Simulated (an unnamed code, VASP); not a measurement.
One calculation of GaMo, two programs

```
Ga Mo
1.0
     0.00000    2.69700    2.69700
     2.69700    0.00000    2.69700
     2.69700    2.69700    0.00000
Ga Mo
1 1
Cartesian
  0.0000 0.0000 0.0000
  4.0455 4.0455 4.0455
```

Change from the starting cell: species swapped into the HgSe type (F-43m, No. 216).

Alike in both runs: task relaxation of cell and atoms; functional PBE; k mesh 6 × 6 × 6; occupations gaussian, width 0.2 eV; no spin polarisation.

```csv
,VASP,unnamed code
version,VASP 6.6.1,unnamed code
potentials or method,"VASP PAW PBE potentials, release 64 (Ga_d, Mo_sv), cutoff 600 eV","scalar-relativistic, plane waves, PAW"
valence electrons in the cell,27,27
```

VASP gave:

| Property | Result |
| --- | --- |
| gap on the k mesh at the Fermi level, each at its own relaxed structure (eV) | none |
| relaxed volume (Å³/atom) | 23.32 |
| relaxed cell length with the largest relative difference (Å) | 4.040 |

Estimate the unnamed code's values.

gap on the k mesh at the Fermi level, each at its own relaxed structure (eV): none; relaxed volume (Å³/atom): 23.02; relaxed cell length with the largest relative difference (Å): 4.023.

A gap of «none» marks a metal or a gap that the smearing closes.

Noted on VASP's run: the volume moved by over 15 %.

Time and hardware:

- unnamed code: 14 s of wall time on 1 thread of an Intel Xeon at 2.5 GHz (Skylake/Cascade Lake), started by `dft run input.yaml --threads 1 --pin off --max-ram 2560MiB --backend cpu --events-out ev --progress --plain --runs-dir out`.

Each time is that of a single run on a shared host, so it is rough. The unnamed code's time covers its whole relaxation, of 4 steps. The unnamed code was a development build.
